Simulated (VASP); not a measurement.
Wanted: the native input for a VASP 6.6.1 run.

```
Task                   : single point
Functional             : r2SCAN
Potentials or basis    : VASP PAW PBE potentials, release 64 (Ta_pv, N)
Cutoff                 : 520 eV
k mesh                 : 10 × 8 × 1
Occupations            : gaussian, width 0.1 eV
Spin                   : no spin polarisation
Dipole correction      : yes
Further INCAR settings : ALGO = Normal; EDIFF = 1e-06; NBANDS = 42; ISYM = 0
```

The system is TaN, a slab with vacuum.

```
CELL_PARAMETERS angstrom
2.93615 0.00000 0.00000
-1.46808 3.84536 0.00000
0.00000 0.00000 23.04037
ATOMIC_POSITIONS crystal
Ta 0.43219 0.86439 0.36892
Ta 0.15083 0.30165 0.45171
Ta 0.87082 0.74196 0.53519
Ta 0.58060 0.16055 0.61640
N 0.71863 0.43727 0.38272
N 0.43727 0.87453 0.46550
N 0.15630 0.31321 0.54858
N 0.89293 0.78571 0.62780
```

These files were run (other wordings do the same):

POSCAR

```
TaN
1.0
    2.9361543272      0.0000000000      0.0000000000
   -1.4680771636      3.8453577038      0.0000000000
    0.0000000000      0.0000000000     23.0403695336
Ta N
4 4
Direct
    0.4321940917      0.8643881833      0.3689176941
    0.1508270016      0.3016540032      0.4517065189
    0.8708234577      0.7419571580      0.5351880233
    0.5805956469      0.1605545976      0.6163980174
    0.7186329100      0.4372658199      0.3827158316
    0.4372658200      0.8745316399      0.4655046563
    0.1562983920      0.3132134758      0.5485794384
    0.8929302333      0.7857084707      0.6277981452
```

INCAR.step1

```
PREC = Accurate
ENCUT = 520
ISMEAR = 0
SIGMA = 0.1
LREAL = False
LASPH = True
NELM = 60
LDIPOL = True
IDIPOL = 3
DIPOL = 0.5 0.5 0.500
ISYM = 0
NBANDS = 42
GGA = PE
ALGO = Normal
EDIFF = 1E-4
LWAVE = True
LCHARG = False
```

INCAR.step2

```
PREC = Accurate
ENCUT = 520
EDIFF = 1E-6
ISMEAR = 0
SIGMA = 0.1
LREAL = False
LASPH = True
NELM = 60
ALGO = Normal
ISIF = 2
LWAVE = False
LCHARG = True
LDIPOL = True
IDIPOL = 3
DIPOL = 0.5 0.5 0.500
METAGGA = R2SCAN
LMIXTAU = True
LELF = True
LVHAR = True
LVACPOTAV = True
ISYM = 0
NBANDS = 42
ISTART = 1
```

KPOINTS

```
regular mesh
0
Gamma
  10 8 1
```

Potentials or basis: VASP PAW PBE potentials, release 64 (Ta_pv, N).

The run is started by

```sh
$ cat potpaw_PBE.64/Ta_pv/POTCAR potpaw_PBE.64/N/POTCAR > POTCAR
$ cp INCAR.step1 INCAR
$ mpirun -np 1 vasp_std > vasp.out
$ cp INCAR.step2 INCAR
$ mpirun -np 1 vasp_std > vasp.out
```

Results of the run:

* Largest force: 0.811 eV/Å
* Band gap on the k mesh: zero (bands 32 and 33 overlap by 0.52 eV)

Caveat: the PAW data sets were made with another functional, which shifts forces and pressure a little; spin-orbit coupling is left out, which moves the levels of the heavy elements.

Wall time 37 min on 1 thread of AMD EPYC 9R45 96-Core Processor (Zen 5), with other jobs on the host, peak memory 0.57 GiB.
